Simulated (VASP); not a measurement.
Wanted: the native input for a VASP 6.6.1 run.

```
Task                   : single point
Functional             : PBE
Potentials or basis    : VASP PAW PBE potentials, release 64 (In_d, Ga_d, Se)
Cutoff                 : 500 eV
k mesh                 : 3 × 3 × 2
Occupations            : gaussian, width 0.15 eV
Spin                   : no spin polarisation
Dipole correction      : no
Further INCAR settings : ALGO = Normal; EDIFF = 1e-06; NBANDS = 41
```

The structure of InGaSe lies in POSCAR:

```
InGaSe
1.0
    2.9374826488     -3.0672593241     -0.1971946653
    2.9374826488      3.0672593241     -0.1971946653
   -2.1635135630      0.0000000000      8.1747803173
In Ga Se
2 2 2
Direct
    0.1785891602      0.1785891602      0.8253387879
    0.8214108398      0.8214108398      0.1746612121
    0.7363233165      0.2636766835      0.5000000000
    0.2636766835      0.7363233165      0.5000000000
    0.6777388276      0.6777388276      0.8212052445
    0.3222611724      0.3222611724      0.1787947555
```

The cell was generated, and may not be a known phase.

These files were run (other wordings do the same):

INCAR

```
PREC = Accurate
ENCUT = 500
EDIFF = 1E-6
ISMEAR = 0
SIGMA = 0.15
LREAL = F
LASPH = T
NELM = 120
ALGO = Normal
ISIF = 2
LWAVE = F
LCHARG = F
GGA = PE
NBANDS = 41
GGA_COMPAT = F
```

KPOINTS

```
Automatic mesh
0
Gamma
  3 3 2
```

Potentials or basis: VASP PAW PBE potentials, release 64 (In_d, Ga_d, Se).

Run with:

```sh
$ cat potpaw_PBE.64/In_d/POTCAR potpaw_PBE.64/Ga_d/POTCAR potpaw_PBE.64/Se/POTCAR > POTCAR
$ mpirun -np 1 vasp_std > vasp.out
```

It gave:

* Pressure: 0.2 GPa
* Largest force: 0.028 eV/Å
* Band gap on the k mesh: zero (bands 32 and 33 overlap by 0.90 eV)

Caveat: the k points lie up to 0.51 Å⁻¹ apart, too coarse for converged energies and pressures of a metal; spin-orbit coupling is left out, which moves the levels of the heavy elements.

Run time: 54 s on 1 thread of Intel Xeon 8481C, with other jobs on the host, peak memory 0.25 GiB.
